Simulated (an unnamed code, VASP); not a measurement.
**One calculation of Sb, two programs**

Contents of INCAR:

```
ALGO = Normal
EDIFF = 1E-7
ENCUT = 520
ISIF = 2
ISMEAR = -1
LASPH = True
LCHARG = False
LREAL = False
LWAVE = False
NBANDS = 8
NELM = 100
PREC = Accurate
SIGMA = 0.1
```

The input KPOINTS:

```
k-points
0
Gamma
  13 13 13
```

The input POSCAR:

```
Sb
1.0
   -1.8547528527      1.8547528527      1.8547528527
    1.8547528527     -1.8547528527      1.8547528527
    1.8547528527      1.8547528527     -1.8547528527
Sb
1
Direct
    0.0000000000      0.0000000000      0.0000000000
```

Input for the unnamed code:

```yaml
crystal:
  lattice:
    - [-1.8547528527, 1.8547528527, 1.8547528527]
    - [1.8547528527, -1.8547528527, 1.8547528527]
    - [1.8547528527, 1.8547528527, -1.8547528527]
  atoms:
    - { symbol: Sb, position: [0.0, 0.0, 0.0] }
hamiltonian:
  xc: lda
  pseudopotentials:
    kind: paw
    paw:
      Sb: "pseudopotentials/Sb.paw"
basis:
  ecutwfc: 420
  fft_grid_basis: typed
kpoints:
  mp_grid: { grid: [13, 13, 13], shift: [0, 0, 0] }
magnetization:
  spin_polarized: false
scf:
  occupations: { method: fermi_dirac, width: 0.1 }
  lower_state_search: "off"
output:
  stress: true
```

Alike in both runs: task single point; functional LDA; k mesh 13 × 13 × 13; occupations fermi-dirac, width 0.1 eV; no spin polarisation.

```csv
,VASP,unnamed code
version,VASP 6.6.1,unnamed code
potentials or method,"VASP PAW LDA potentials, release 64 (Sb), cutoff 520 eV","plane waves (420 eV) with PAW, scalar-relativistic"
valence electrons in the cell,5,15
```

The unnamed code gave:

- pressure (GPa): -0.2

Question: What did VASP give for the same quantities?

Answer: Pressure (GPa): -0.1.

LDA's correlation is that of Perdew and Zunger in VASP and of Perdew and Wang (1992) in the unnamed code. VASP's potentials hold 5 valence electrons a cell and the unnamed code's 15, so a difference there can come from the potentials and not from the codes.

Neither program's run includes spin-orbit coupling.

Time and hardware:

- unnamed code: 0.99 s of wall time on 2 threads of an Arm Neoverse V1, started by `dft run input.yaml --threads 2 --pin off --max-ram 5120MiB --backend cpu --events-out ev --progress --plain --runs-dir out`.

Each run was timed once on a shared host, so it is rough. A time includes anything else that the run computed. The unnamed code was a development build. These times show the scale of the cost.
